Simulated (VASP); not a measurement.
# Cu (Im-3m) in VASP: notebook

Runs on Cu. Level: LDA. Tasks: relaxation of cell and atoms, single point.

Everything below comes from runs of VASP 6.6.1. Logs are shortened: lines on timing, memory, paths and dates and some standing lists are left out, and cuts for length are marked.

**1. The cell of the first run**

Symmetry: Im-3m, No. 229, cubic system. The conventional cell has a = 2.795 Å, b = 2.795 Å, c = 2.795 Å, α = 90.00°, β = 90.00°, γ = 90.00°. Within 3.2 Å of Cu (site symmetry m-3m) lie 14 Cu at 2.42 to 2.80 Å.

This isn't the form of Cu at room conditions, which is fcc.

**2. Relaxation of cell and atoms, LDA**

Input file INCAR:

```
SYSTEM = Cu
PREC = Accurate
ENCUT = 600
EDIFF = 1E-7
ISMEAR = 0
SIGMA = 0.1
LREAL = .FALSE.
LASPH = .TRUE.
NELM = 120
ALGO = Normal
ISIF = 3
LWAVE = .FALSE.
LCHARG = .FALSE.
GGA = CA
IBRION = 2
NSW = 100
EDIFFG = -0.002
GGA_COMPAT = .FALSE.
NELMIN = 4
```

Input file KPOINTS:

```
regular mesh
0
G
  20 20 20
  0 0 0
```

Input file POSCAR:

```
Cu
1.0
   -1.3977119758      1.3977119758      1.3977119758
    1.3977119758     -1.3977119758      1.3977119758
    1.3977119758      1.3977119758     -1.3977119758
Cu
1
Direct
    0.0000000000      0.0000000000      0.0000000000
```

Potentials or basis: VASP PAW LDA potentials, release 64 (Cu).

The run is started by

```sh
$ cat potpaw_LDA.64/Cu/POTCAR > POTCAR
$ mpirun -np 1 vasp_std > vasp.out
```

OUTCAR:

```text
SYSTEM = Cu
   PREC = Accurate
   ENCUT = 600
   EDIFF = 1E-7
   ISMEAR = 0
   LREAL = .FALSE.
   LASPH = .TRUE.
   NELM = 120
   ISIF = 3
   GGA = CA
   IBRION = 2
   NSW = 100
   EDIFFG = -0.002
   NELMIN = 4

 ion  position               nearest neighbor table
   1  0.000  0.000  0.000-

  LATTYP: Found a body centered cubic cell.
 ALAT       =     2.7954239516

  Lattice vectors:

 A1 = (  -1.3977119758,   1.3977119758,   1.3977119758)
 A2 = (   1.3977119758,  -1.3977119758,   1.3977119758)
 A3 = (   1.3977119758,   1.3977119758,  -1.3977119758)

Analysis of symmetry for initial positions (statically):
=====================================================================
 Subroutine PRICEL returns:
 Original cell was already a primitive cell.

 Routine SETGRP: Setting up the symmetry group for a
 body centered cubic supercell.

 Subroutine GETGRP returns: Found 48 space group operations
 (whereof 48 operations were pure point group operations)
 out of a pool of 48 trial point group operations.

The static configuration has the point symmetry O_h .

Analysis of symmetry for dynamics (positions and initial velocities):
=====================================================================
 Subroutine PRICEL returns:
 Original cell was already a primitive cell.

 Routine SETGRP: Setting up the symmetry group for a
 body centered cubic supercell.

 Subroutine GETGRP returns: Found 48 space group operations
 (whereof 48 operations were pure point group operations)
 out of a pool of 48 trial point group operations.

The dynamic configuration has the point symmetry O_h .

 Subroutine INISYM returns: Found 48 space group operations
 (whereof 48 operations are pure point group operations),
 and found     1 'primitive' translations

----------------------------------------------------------------------------------------

                                     Primitive cell

  volume of cell :      10.9223

  direct lattice vectors                    reciprocal lattice vectors
    -1.397711976  1.397711976  1.397711976     0.000000000  0.357727492  0.357727492
     1.397711976 -1.397711976  1.397711976     0.357727492  0.000000000  0.357727492
     1.397711976  1.397711976 -1.397711976     0.357727492  0.357727492  0.000000000

  length of vectors
     2.420908156  2.420908156  2.420908156     0.505903071  0.505903071  0.505903071

[... 93 lines left out ...]
   ISMEAR =     0;   SIGMA  =   0.10  broadening in eV -4-tet -1-fermi 0-gaus
   EFERMI_NEDOS =   21; number of points for ismear=-14 and -15
   IALGO  =     38    algorithm
   IMIX   =      4    mixing-type and parameters
     AMIX     =   0.40;   BMIX     =  1.00
     AMIX_MAG =   1.60;   BMIX_MAG =  1.00
  volume/ion in A,a.u.               =      10.92        73.71
  Fermi-wavevector in a.u.,A,eV,Ry     =   1.640973  3.100989 36.637655  2.692792
  Thomas-Fermi vector in A             =   2.731521
   LORBIT       =      0    0 simple, 1 ext, 2 COOP (PROOUT), +10 PAW based schemes
   GGA     = CA    functional components
   LHFCALC =     F    Hartree Fock is set to
   AEXX    =    0.0000 exact exchange contribution
   IVDW    =     0    specifies the selected vdW correction
   LEPSILON=     F    determine dielectric tensor
   LRPA    =     F    only Hartree local field effects (RPA)
 conjugate gradient relaxation of ions
 non-spin polarized calculation
 Gauss-broadening in eV      SIGMA  =   0.10
  energy-cutoff  :      600.00
  volume of cell :       10.92
 maximum number of plane-waves:       376
   NGX =  9   NGY =  9   NGZ =  9

--------------------------------------- Ionic step        1  -------------------------------------------

 number of electron      11.0000007 magnetization

 Free energy of the ion-electron system (eV)
  ---------------------------------------------------
  ext. energy  EPLUGINS =         0.00000000
  ---------------------------------------------------
  free energy    TOTEN  =        -4.66556101 eV

  energy without entropy =       -4.66290410  energy(sigma->0) =       -4.66423255

------------------------ aborting loop because EDIFF is reached ----------------------------------------

  FORCE on cell =-STRESS in cart. coord.  units (eV):
  Direction    XX          YY          ZZ          XY          YZ          ZX
  --------------------------------------------------------------------------------------
  -------------------------------------------------------------------------------------
  Total        0.0630273      0.0630273      0.0630273     -0.0000000     -0.0000000      0.0000000
  in kB        9.2454070      9.2454070      9.2454070     -0.0000000     -0.0000000      0.0000000
  external PRESSURE =       9.2454070 kB  Pullay stress =       0.0000000 kB
[... 197 lines left out ...]
--------------------------------------- Ionic step        7  -------------------------------------------

 number of electron      11.0000004 magnetization

 Free energy of the ion-electron system (eV)
  ---------------------------------------------------
  ext. energy  EPLUGINS =         0.00000000
  ---------------------------------------------------
  free energy    TOTEN  =        -4.66572221 eV

  energy without entropy =       -4.66304103  energy(sigma->0) =       -4.66438162

 E-fermi :   8.3013     XC(G=0): -13.5382

 val. band max:        8.3005075759   @ k =  -0.3000   0.4500   0.1000
 cond. band min:       8.3252843545   @ k =   0.2000   0.1500   0.1500
 fundamental gap:      0.0247767786
 Fermi energy:         8.3013143492

 k-point     1 :       0.0000    0.0000    0.0000
  band No.  band energies     occupation
      1      -1.6210      2.00000
      2       4.8932      2.00000
      3       4.8932      2.00000
      4       4.8932      2.00000
      5       6.0427      2.00000
      6       6.0427      2.00000
      7      34.1327      0.00000
      8      34.1327      0.00000
      9      34.1327      0.00000
[... 265 lines left out ...]
 k-point    24 :       0.2500    0.1000    0.0000
  band No.  band energies     occupation
      1       1.7827      2.00000
      2       4.3769      2.00000
      3       4.7183      2.00000
      4       5.8417      2.00000
      5       6.1484      2.00000
      6       6.4004      2.00000
      7      20.1542      0.00000
      8      25.2087      0.00000
      9      28.3599      0.00000

 [... further k-points ...]

------------------------ aborting loop because EDIFF is reached ----------------------------------------

  FORCE on cell =-STRESS in cart. coord.  units (eV):
  Direction    XX          YY          ZZ          XY          YZ          ZX
  --------------------------------------------------------------------------------------
  -------------------------------------------------------------------------------------
  Total        0.0015383      0.0015383      0.0015383     -0.0000000     -0.0000000     -0.0000000
  in kB        0.2245345      0.2245345      0.2245345     -0.0000000     -0.0000000     -0.0000000
  external PRESSURE =       0.2245345 kB  Pullay stress =       0.0000000 kB
[... 16 lines left out ...]
  FREE ENERGIE OF THE ION-ELECTRON SYSTEM (eV)
  ---------------------------------------------------
  free  energy   TOTEN  =        -4.6657222139 eV

  energy  without entropy=       -4.6630410255  energy(sigma->0) =       -4.66438162

 reached required accuracy - stopping structural energy minimisation
```

CONTCAR:

```text
Cu
   1.00000000000000
    -1.4000296290417067    1.4000296290417067    1.4000296290417067
     1.4000296290417067   -1.4000296290417067    1.4000296290417067
     1.4000296290417067    1.4000296290417067   -1.4000296290417067
  Cu
     1
Direct
     0.0000000000000000    1.0000000000000000    0.0000000000000000

  0.00000000E+00  0.00000000E+00  0.00000000E+00
```

Run time: 76 s. Hardware: 1 thread of Intel Xeon 8481C, shared host; peak memory 0.15 GiB.

What came out:

```yaml
Free_energy: -4.6657 eV
Relaxed_volume: 10.98 Å³/atom
Relaxed_cell: a = 2.425 Å, b = 2.425 Å, c = 2.425 Å, α = 109.47°, β = 109.47°, γ = 109.47°
Space_group_after_relaxing_to_0.1_Å: Im-3m (No. 229)
Energy_gained_by_relaxing: 0.2 meV/atom
Ionic_steps: 7
Pressure_after_relaxing: 0.0 GPa
Band_gap_on_the_k_mesh: zero (an odd number of electrons rules out a gap without spin polarisation)
```

The path:
| step | energy change (eV) | largest force (eV/Å) | pressure (GPa) | volume (Å³) |
| --- | --- | --- | --- | --- |
| 1 | 0.0000 | 0.0000 | 0.92 | 10.92 |
| 2 | -0.0001 | 0.0000 | -0.71 | 11.02 |
| 3 | -0.0002 | 0.0000 | -0.07 | 10.98 |
| 4 | -0.0002 | 0.0000 | 0.06 | 10.97 |
| 5 | -0.0002 | 0.0000 | 0.04 | 10.98 |
| 6 | -0.0002 | 0.0000 | 0.03 | 10.98 |
| 7 | -0.0002 | 0.0000 | 0.02 | 10.98 |

Final structure:
```
CELL_PARAMETERS angstrom
-1.40003 1.40003 1.40003
1.40003 -1.40003 1.40003
1.40003 1.40003 -1.40003
ATOMIC_POSITIONS crystal
Cu 0.00000 0.00000 0.00000
```

**3. Single point, LDA**

Input file INCAR:

```
PREC     = Accurate       # precision mode
ENCUT    = 600            # plane-wave cutoff, eV
EDIFF    = 1E-6           # SCF threshold, eV
ISMEAR   = 0              # smearing method
SIGMA    = 0.1            # smearing width, eV
LREAL    = F              # projectors in reciprocal space
LASPH    = T              # aspherical terms in the spheres
NELM     = 120            # most SCF steps
ALGO     = Normal         # electronic algorithm
ISIF     = 2              # what is computed and relaxed
LWAVE    = F              # write WAVECAR
LCHARG   = F              # write CHGCAR
NBANDS   = 12             # bands
GGA_COMPAT= F
```

Input file KPOINTS:

```
regular mesh
0
Gamma
  10 10 10
```

POSCAR is that of step 2.

Potentials or basis: VASP PAW LDA potentials, release 64 (Cu).

The run is started by

```sh
$ cat potpaw_LDA.64/Cu/POTCAR > POTCAR
$ mpirun -np 1 vasp_std > vasp.out
```

It took 7.3 s on 1 thread of Intel Xeon 8481C, shared host; peak memory 0.12 GiB.

The run converged. Its results:

| Item | Value |
| --- | --- |
| Free energy | -4.6459 eV |
| Pressure | 0.8 GPa |
| Band gap on the k mesh | zero (an odd number of electrons rules out a gap without spin polarisation) |

Levels at points of the mesh, in eV from the Fermi level:
| k point | band 3 | band 4 | band 5 | band 6 | band 7 | band 8 |
| --- | --- | --- | --- | --- | --- | --- |
| (0.00, 0.00, 0.00) | -3.48 | -3.48 | -2.33 | -2.33 | 25.83 | 25.83 |
| (0.50, 0.00, 0.00) | -2.37 | -2.20 | -1.50 | -0.83 | 4.70 | 18.10 |
| (0.50, 0.50, 0.50) | -1.69 | -1.69 | -1.69 | 8.44 | 8.44 | 8.44 |

The gap in the log of VASP goes by the Fermi energy; the results here count the filled bands.